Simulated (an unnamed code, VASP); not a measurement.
# Two plane-wave programs on Al3Ni5

INCAR

```
SYSTEM = Al3Ni5
PREC = Accurate ; ENCUT = 600
EDIFF = 1E-6 ; ISMEAR = 0
SIGMA = 0.1 ; LREAL = .FALSE.
LASPH = .TRUE. ; NELM = 80
ALGO = Fast ; ISIF = 3
LWAVE = .FALSE. ; LCHARG = .FALSE.
GGA = PS ; IBRION = 2
NSW = 80 ; EDIFFG = -0.01
```

File KPOINTS:

```
Automatic mesh
0
G
  8 8 10
  0 0 0
```

File POSCAR:

```
Al3Ni5
1.0
    3.2778494058     -3.7004715487      0.0000000000
    3.2778494058      3.7004715487      0.0000000000
    0.0000000000      0.0000000000      3.7252733700
Al Ni
3 5
Direct
    0.5000000000      0.5000000000      0.0000000000
    0.7787370100      0.2212629900      0.5000000000
    0.2212629900      0.7787370100      0.5000000000
    0.0000000000      0.0000000000      0.0000000000
    0.0000000000      0.5000000000      0.0000000000
    0.5000000000      0.0000000000      0.0000000000
    0.2758920500      0.2758920500      0.5000000000
    0.7241079500      0.7241079500      0.5000000000
```

Input for the unnamed code:

```yaml
crystal:
  lattice:
    - [3.2778494058, -3.7004715487, 0.0]
    - [3.2778494058, 3.7004715487, 0.0]
    - [0.0, 0.0, 3.72527337]
  atoms:
    - { symbol: Al, position: [0.5, 0.5, 0.0] }
    - { symbol: Al, position: [0.77873701, 0.22126299, 0.5] }
    - { symbol: Al, position: [0.22126299, 0.77873701, 0.5] }
    - { symbol: Ni, position: [0.0, 0.0, 0.0] }
    - { symbol: Ni, position: [0.0, 0.5, 0.0] }
    - { symbol: Ni, position: [0.5, 0.0, 0.0] }
    - { symbol: Ni, position: [0.27589205, 0.27589205, 0.5] }
    - { symbol: Ni, position: [0.72410795, 0.72410795, 0.5] }
basis:
  ecutwfc: 420
kpoints:
  mp_grid: { grid: [8, 8, 10] }
hamiltonian:
  xc: pbesol
scf:
  occupations: { method: gaussian, width: 0.1 }
output:
  forces: true
  stress: true
  eigenvalues: true
relax:
  adjacent_minimum: "off"
  f_tol: 0.01
  max_steps: 60
  cell: { stress_tol: 0.05 }
```

Alike in both runs: task relaxation of cell and atoms; functional PBEsol; k mesh 8 × 8 × 10; occupations gaussian, width 0.1 eV; no spin polarisation.

|  | VASP | unnamed code |
| --- | --- | --- |
| version | VASP 6.6.1 | unnamed code |
| potentials or method | VASP PAW PBE potentials, release 64 (Al, Ni), cutoff 600 eV | scalar-relativistic, plane waves, PAW |
| valence electrons in the cell | 59 | 99 |

The unnamed code gave:

* gap on the k mesh at the Fermi level, each at its own relaxed structure (eV): none
* relaxed volume (Å³/atom): 11.31
* relaxed length of the cell vector where the two differ most in proportion (Å): 3.720

**Question.** What did VASP give for the same quantities?

**Answer.** gap on the k mesh at the Fermi level, each at its own relaxed structure (eV): none; relaxed volume (Å³/atom): 11.32; relaxed length of the cell vector where the two differ most in proportion (Å): 3.726.

VASP's potentials were made for PBE, not for PBEsol. A gap of «none» marks a metal or a gap that the smearing closes. VASP's potentials hold 59 valence electrons a cell and the unnamed code's 99, so a difference there can come from the potentials and not from the codes.

How long it took:

- unnamed code: 230 s of wall time on 2 threads of an Intel Xeon at 2.5 GHz (Skylake/Cascade Lake), started by `dft run input.yaml --threads 2 --pin off --max-ram 5120MiB --backend cpu --events-out ev --progress --plain --runs-dir out`.

Each time is that of a single run on a shared host, so it is rough. The unnamed code's time covers its whole relaxation, of 6 steps. The unnamed code was a development build.
